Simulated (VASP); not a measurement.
# Mg2ZnO3 (Immm) in VASP: further runs

Mg2ZnO3 is run at these levels: PBE; tasks: single point.

Everything below comes from runs of VASP 6.6.1. Logs are shortened: lines on timing, memory, paths and dates and some standing lists are left out, and cuts for length are marked.

### 1 The cell of the first run

It takes space group Immm (No. 71, orthorhombic). The conventional cell has a = 3.029 Å, b = 4.279 Å, c = 9.074 Å, α = 90.00°, β = 90.00°, γ = 90.00°. Within 2.8 Å of Mg (site symmetry mm2) lie 6 O at 2.12 to 2.14 Å. Within 2.8 Å of Zn (site symmetry mmm) lie 6 O at 2.14 to 2.17 Å. O (site symmetry mmm) has 4 Mg at 2.13 Å and 2 Zn at 2.14 Å within 2.8 Å. Within 2.8 Å of O (site symmetry mm2) lie 4 Mg at 2.12 to 2.14 Å and 2 Zn at 2.17 Å.

### 2 Single point, PBE

File INCAR:

```
SYSTEM = Mg2ZnO3
PREC     = Accurate       ! precision mode
ENCUT    = 520            ! plane-wave cutoff, eV
EDIFF    = 1E-6           ! SCF threshold, eV
ISMEAR   = 0              ! smearing method
SIGMA    = 0.1            ! smearing width, eV
LREAL    = .FALSE.        ! projectors in reciprocal space
LASPH    = .TRUE.         ! aspherical terms in the spheres
NELM     = 100            ! most SCF steps
ALGO     = Normal         ! electronic algorithm
ISIF     = 2              ! what is computed and relaxed
LWAVE    = .FALSE.        ! write WAVECAR
LCHARG   = .TRUE.         ! write CHGCAR
GGA      = PE             ! functional
LELF     = .TRUE.         ! ELF
LVHAR    = .TRUE.       
NBANDS   = 26             ! bands
```

File KPOINTS:

```
Automatic mesh
0
G
  6 6 6
  0 0 0
```

File POSCAR:

```
Mg2ZnO3
1.0
   -1.5146075817      2.1392759636      4.5369893015
    1.5146075817     -2.1392759636      4.5369893015
    1.5146075817      2.1392759636     -4.5369893015
Mg Zn O
2 1 3
Direct
    0.1656001359      0.1656001359      0.0000000000
    0.8343998641      0.8343998641      0.0000000000
    0.5000000000      0.5000000000      0.0000000000
    0.0000000000      0.5000000000      0.5000000000
    0.6710223321      0.1710223321      0.5000000000
    0.3289776679      0.8289776679      0.5000000000
```

Potentials or basis: VASP PAW PBE potentials, release 64 (Mg, Zn, O).

Command:

```
cat potpaw_PBE.64/Mg/POTCAR potpaw_PBE.64/Zn/POTCAR potpaw_PBE.64/O/POTCAR > POTCAR
mpirun -np 1 vasp_std > vasp.out
```

OUTCAR:

```text
SYSTEM = Mg2ZnO3
   PREC = Accurate
   ENCUT = 520
   EDIFF = 1E-6
   ISMEAR = 0
   LREAL = .FALSE.
   LASPH = .TRUE.
   NELM = 100
   ISIF = 2
   GGA = PE

 ion  position               nearest neighbor table
   1  0.166  0.166  0.000-   6 2.12   6 2.12   4 2.13   4 2.13   5 2.14   5 2.14   2 3.01   3 3.02
                             3 3.02   3 3.02   3 3.02   3 3.03   2 3.04   2 3.04   2 3.04   2 3.04
   2  0.834  0.834  0.000-   5 2.12   5 2.12   4 2.13   4 2.13   6 2.14   6 2.14   1 3.01   3 3.02
                             3 3.02   3 3.02   3 3.02   3 3.03   1 3.04   1 3.04   1 3.04   1 3.04
   3  0.500  0.500  0.000-   4 2.14   4 2.14   6 2.17   5 2.17   6 2.17   5 2.17   1 3.02   2 3.02
                             2 3.02   1 3.02   2 3.02   1 3.02   1 3.02   2 3.02   2 3.03   1 3.03
   4  0.000  0.500  0.500-   2 2.13   1 2.13   1 2.13   2 2.13   3 2.14   3 2.14
   5  0.671  0.171  0.500-   2 2.12   2 2.12   1 2.14   1 2.14   3 2.17   3 2.17
   6  0.329  0.829  0.500-   1 2.12   1 2.12   2 2.14   2 2.14   3 2.17   3 2.17

  LATTYP: Found a body centered orthorhombic cell.
 ALAT       =     3.0292151634
 B/A-ratio  =     1.4124291925
 C/A-ratio  =     2.9954883075

  Lattice vectors:

 A1 = (  -1.5146075817,   2.1392759636,   4.5369893015)
 A2 = (   1.5146075817,  -2.1392759636,   4.5369893015)
 A3 = (   1.5146075817,   2.1392759636,  -4.5369893015)

Analysis of symmetry for initial positions (statically):
=====================================================================
 Subroutine PRICEL returns:
 Original cell was already a primitive cell.

 Routine SETGRP: Setting up the symmetry group for a
 body centered orthorhombic supercell.

 Subroutine GETGRP returns: Found  8 space group operations
 (whereof  8 operations were pure point group operations)
 out of a pool of  8 trial point group operations.

The static configuration has the point symmetry D_2h.

Analysis of symmetry for dynamics (positions and initial velocities):
=====================================================================
 Subroutine PRICEL returns:
 Original cell was already a primitive cell.

 Routine SETGRP: Setting up the symmetry group for a
 body centered orthorhombic supercell.

 Subroutine GETGRP returns: Found  8 space group operations
 (whereof  8 operations were pure point group operations)
 out of a pool of  8 trial point group operations.

The dynamic configuration has the point symmetry D_2h.

[... 107 lines left out ...]
   LREAL  =      F    real-space projection
   EDIFFG = 0.1E-04   stopping-criterion for IOM
   NSW    =      0    number of steps for IOM
   IBRION =     -1    ionic relax: 0-MD 1-quasi-New 2-CG
   NFREE  =      0    steps in history (QN), initial steepest desc. (CG)
   ISIF   =      2    stress and relaxation
   ISYM   =      2    0-nonsym 1-usesym 2-fastsym
   POTIM  = 0.5000    time-step for ionic-motion
   TEBEG  =    0.0;   TEEND  =   0.0 temperature during run
   PSTRESS=    0.0 pullay stress
   NELECT =      34.0000    total number of electrons
   NUPDOWN=      -1.0000    fix difference up-down
   EMIN   =  10.00;   EMAX   =-10.00  energy-range for DOS
   EFERMI =   0.00;   METHOD = LEGACY
   ISMEAR =     0;   SIGMA  =   0.10  broadening in eV -4-tet -1-fermi 0-gaus
   EFERMI_NEDOS =   21; number of points for ismear=-14 and -15
   IALGO  =     38    algorithm
   IMIX   =      4    mixing-type and parameters
     AMIX     =   0.40;   BMIX     =  1.00
     AMIX_MAG =   1.60;   BMIX_MAG =  1.00
  volume/ion in A,a.u.               =       9.80        66.14
  Fermi-wavevector in a.u.,A,eV,Ry     =   1.363859  2.577320 25.308363  1.860112
  Thomas-Fermi vector in A             =   2.490226
   LORBIT       =      0    0 simple, 1 ext, 2 COOP (PROOUT), +10 PAW based schemes
   GGA     = PE    functional components
   LHFCALC =     F    Hartree Fock is set to
   AEXX    =    0.0000 exact exchange contribution
   IVDW    =     0    specifies the selected vdW correction
   LEPSILON=     F    determine dielectric tensor
   LRPA    =     F    only Hartree local field effects (RPA)
 non-spin polarized calculation
 Gauss-broadening in eV      SIGMA  =   0.10
  energy-cutoff  :      520.00
  volume of cell :       58.80
 maximum number of plane-waves:      1602
   NGX = 19   NGY = 19   NGZ = 19

 number of electron      33.9999992 magnetization

 Free energy of the ion-electron system (eV)
  ---------------------------------------------------
  ext. energy  EPLUGINS =         0.00000000
  ---------------------------------------------------
  free energy    TOTEN  =       -32.48972469 eV

  energy without entropy =      -32.48972469  energy(sigma->0) =      -32.48972469

 E-fermi :   3.4769     XC(G=0): -11.3333

 val. band max:        2.9811859325   @ k =   0.5000   0.0000   0.0000
 cond. band min:       5.6608432643   @ k =   0.0000   0.0000   0.0000
 fundamental gap:      2.6796573319
 Fermi energy:         3.4768751127

 k-point     1 :       0.0000    0.0000    0.0000
  band No.  band energies     occupation
      1     -14.7463      2.00000
      2     -13.3856      2.00000
      3     -13.2436      2.00000
      4      -2.3544      2.00000
      5      -1.8715      2.00000
      6      -1.7831      2.00000
[... 685 lines left out ...]
     25      15.7546      0.00000
     26      15.8693      0.00000

 [... further k-points ...]

------------------------ aborting loop because EDIFF is reached ----------------------------------------

  FORCE on cell =-STRESS in cart. coord.  units (eV):
  Direction    XX          YY          ZZ          XY          YZ          ZX
  --------------------------------------------------------------------------------------
  -------------------------------------------------------------------------------------
  Total       -0.0399928     -0.0828624     -0.0631197     -0.0000000      0.0000000      0.0000000
  in kB       -1.0896755     -2.2577369     -1.7198119     -0.0000000      0.0000000      0.0000000
  external PRESSURE =      -1.6890748 kB  Pullay stress =       0.0000000 kB

 VOLUME and BASIS-vectors are now :
 -----------------------------------------------------------------------------
  energy-cutoff  :      520.00
  volume of cell :       58.80
      direct lattice vectors                 reciprocal lattice vectors
    -1.514607582  2.139275964  4.536989302     0.000000000  0.233723937  0.110205241
     1.514607582 -2.139275964  4.536989302     0.330118511  0.000000000  0.110205241
     1.514607582  2.139275964 -4.536989302     0.330118511  0.233723937  0.000000000

 POSITION                                       TOTAL-FORCE (eV/Angst)
 -----------------------------------------------------------------------------------
      0.00000      0.00000      1.50265        -0.000000      0.000000      0.002068
      0.00000      0.00000      7.57133        -0.000000      0.000000     -0.002068
      0.00000      0.00000      4.53699        -0.000000      0.000000      0.000000
      1.51461      0.00000      0.00000        -0.000000      0.000000      0.000000
     -0.00000      2.13928      1.55185         0.000000     -0.000000      0.062006
      1.51461     -0.00000      2.98514        -0.000000      0.000000     -0.062006
 -----------------------------------------------------------------------------------
    total drift:                               -0.000000     -0.000000      0.000000

  FREE ENERGIE OF THE ION-ELECTRON SYSTEM (eV)
  ---------------------------------------------------
  free  energy   TOTEN  =       -32.4897246890 eV

  energy  without entropy=      -32.4897246890  energy(sigma->0) =      -32.48972469
```

stdout:

```text
POSCAR found type information on POSCAR MgZnO
 POSCAR found :  3 types and       6 ions
 scaLAPACK will be used
 LDA part: xc-table for (Slater+PW92), standard interpolation
 POSCAR, INCAR and KPOINTS ok, starting setup
 FFT: planning ... GRIDC
 FFT: planning ... GRID_SOFT
 FFT: planning ... GRID
 WAVECAR not read
 entering main loop
```

Wall time 1.9 min (1 thread of Oxide Virtual Turin-like, shared host); peak memory 0.24 GiB.

Results:

```yaml
Free_energy: -32.4897 eV
Pressure: -0.2 GPa
Largest_force: 0.062 eV/Å
Band_gap_on_the_k_mesh: 2.68 eV (least direct gap 3.29 eV)
```

Forces in eV/Å, atoms in the order of the input:
```
Mg   0.000  0.000  0.002
Mg   0.000  0.000 -0.002
Zn   0.000  0.000  0.000
O    0.000  0.000  0.000
O    0.000  0.000  0.062
O    0.000  0.000 -0.062
```

Levels at points of the mesh, in eV from the valence-band top:
| k point | band 14 | band 15 | band 16 | band 17 | band 18 | band 19 | band 20 | band 21 |
| --- | --- | --- | --- | --- | --- | --- | --- | --- |
| (0.00, 0.00, 0.00) | -0.69 | -0.63 | -0.63 | -0.61 | 2.68 | 8.88 | 9.14 | 9.94 |
| (0.50, 0.00, 0.00) | -1.32 | -1.07 | -0.38 | 0.00 | 6.17 | 6.61 | 6.98 | 10.95 |
| (0.00, 0.50, 0.00) | -1.90 | -1.85 | -1.59 | -0.67 | 5.88 | 8.47 | 9.28 | 9.57 |
| (0.50, 0.50, 0.00) | -1.73 | -1.55 | -0.44 | -0.14 | 6.57 | 8.13 | 8.93 | 10.24 |
| (0.50, 0.50, 0.50) | -1.74 | -1.01 | -0.95 | -0.03 | 4.94 | 6.49 | 8.17 | 9.55 |

A k mesh can miss the band edges.

### 3 Single point, PBE

This run uses another cell than the first one, of 12.64 Å³/atom.

File INCAR:

```
SYSTEM = Mg2ZnO3
ALGO = Normal
EDIFF = 1E-6
ENCUT = 520
GGA = PE
ISIF = 2
ISMEAR = 0
LASPH = .True.
LCHARG = .False.
LREAL = .False.
LWAVE = .False.
NBANDS = 26
NELM = 80
PREC = Accurate
SIGMA = 0.1
```

File KPOINTS:

```
k-points
0
Gamma
  6 6 6
  0 0 0
```

File POSCAR:

```
Mg2ZnO3
1.0
   -1.6471772700      2.3294604300      4.9415318000
    1.6471772700     -2.3294604300      4.9415318000
    1.6471772700      2.3294604300     -4.9415318000
Mg Zn O
2 1 3
Direct
    0.1666666700      0.1666666700      0.0000000000
    0.8333333300      0.8333333300      0.0000000000
    0.5000000000      0.5000000000      0.0000000000
    0.0000000000      0.5000000000      0.5000000000
    0.6666666700      0.1666666700      0.5000000000
    0.3333333300      0.8333333300      0.5000000000
```

Potentials or basis: VASP PAW PBE potentials, release 64 (Mg, Zn, O).

Command:

```
cat potpaw_PBE.64/Mg/POTCAR potpaw_PBE.64/Zn/POTCAR potpaw_PBE.64/O/POTCAR > POTCAR
mpirun -np 1 vasp_std > vasp.out
```

Run time: 2.9 min. Hardware: 1 thread of Oxide Virtual Turin-like, shared host; peak memory 0.27 GiB.

The run converged. Its results:

```
Free energy            : -30.9472 eV
Pressure               : -23.1 GPa
Largest force          : 0.257 eV/Å
Band gap on the k mesh : 1.27 eV (least direct gap 1.55 eV)
```

Forces in eV/Å, atoms in the order of the input:
```
Mg   0.000  0.000 -0.173
Mg   0.000  0.000  0.173
Zn   0.000  0.000  0.000
O    0.000  0.000  0.000
O    0.000  0.000  0.257
O    0.000  0.000 -0.257
```

Stress tensor (GPa, compression positive):
```
-22.84   0.00   0.00
  0.00 -23.17   0.00
  0.00   0.00 -23.44
```

Levels at points of the mesh, in eV from the valence-band top:
```tsv
k point	band 13	band 14	band 15	band 16	band 17	band 18	band 19	band 20	band 21	band 22
(0.00, 0.00, 0.00)	-0.95	-0.48	-0.28	-0.28	-0.28	1.27	6.97	7.69	8.55	8.86
(0.50, 0.00, 0.00)	-0.82	-0.73	-0.56	-0.24	-0.07	4.55	5.36	5.68	8.57	9.75
(0.00, 0.50, 0.00)	-1.35	-1.28	-1.26	-0.95	-0.54	4.44	6.86	7.04	9.14	9.22
(0.50, 0.50, 0.00)	-1.66	-1.17	-0.97	-0.29	-0.12	5.67	6.22	7.84	8.51	8.83
(0.50, 0.50, 0.50)	-1.28	-0.98	-0.74	-0.40	0.00	3.65	4.75	6.16	9.14	9.68
```

Caveat: the cell stands under tension.
